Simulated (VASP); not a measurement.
Set up this calculation in VASP 6.6.1, as the native input.

```yaml
Task: single point
Functional: PBE
Dispersion: D3(BJ)
Potentials_or_basis: VASP PAW PBE potentials, release 64 (Hf_pv)
Cutoff: 400 eV
k_mesh: 6 × 6 × 1
Occupations: methfessel-paxton, width 0.1 eV
Spin: no spin polarisation
Dipole_correction: yes
Further_INCAR_settings: ALGO = Normal; EDIFF = 1e-06; NBANDS = 72; NELMDL = -8
```

The structure of Hf lies in POSCAR:

```
Hf
1.0
    6.3486193885      0.0000000000      0.0000000000
   -3.1743096942      5.4980656694      0.0000000000
    0.0000000000      0.0000000000     24.8067976068
Hf
12
Direct
    0.3333333333      0.1666666667      0.2821807196
    0.3333333333      0.6666666667      0.2821807196
    0.8333333333      0.1666666667      0.2821807196
    0.8333333333      0.6666666667      0.2821807196
    0.1666666667      0.3333333333      0.3790989288
    0.1733690177      0.8354975832      0.3775665379
    0.6621285655      0.3266309823      0.3775665379
    0.6645024168      0.8378714345      0.3775665379
    0.3271273756      0.1621870841      0.4830709292
    0.3378129159      0.6649402915      0.4830709292
    0.8350597085      0.1728726244      0.4830709292
    0.8333333333      0.6666666667      0.4746540779
```

The input as run:

INCAR

```
SYSTEM = Hf
  PREC = Accurate
  ENCUT = 400
  EDIFF = 1E-6
  ISMEAR = 1
  SIGMA = 0.1
  LREAL = .FALSE.
  LASPH = .TRUE.
  NELM = 120
  ALGO = Normal
  ISIF = 2
  LWAVE = .FALSE.
  LCHARG = .FALSE.
  LDIPOL = .TRUE.
  IDIPOL = 3
  DIPOL = 0.5 0.5 0.380
  GGA = PE
  IVDW = 12
  NBANDS = 72
  GGA_COMPAT = .FALSE.
  NELMDL = -8
```

KPOINTS

```
regular mesh
0
G
  6 6 1
  0 0 0
```

Potentials or basis: VASP PAW PBE potentials, release 64 (Hf_pv).

Command:

```bash
$ cat potpaw_PBE.64/Hf_pv/POTCAR > POTCAR
$ mpirun -np 1 vasp_std > vasp.out
```

It gave:

```json
{
 "Largest force": "0.626 eV/Å",
 "Band gap on the k mesh": "zero (bands 60 and 61 overlap by 0.84 eV)",
 "Dispersion energy per atom": "-0.298 eV"
}
```

Caveat: spin-orbit coupling is left out, which moves the levels of the heavy elements.

Run time: 30 min on 1 thread of Oxide Virtual Turin-like Processor (shared host), peak memory 0.65 GiB.
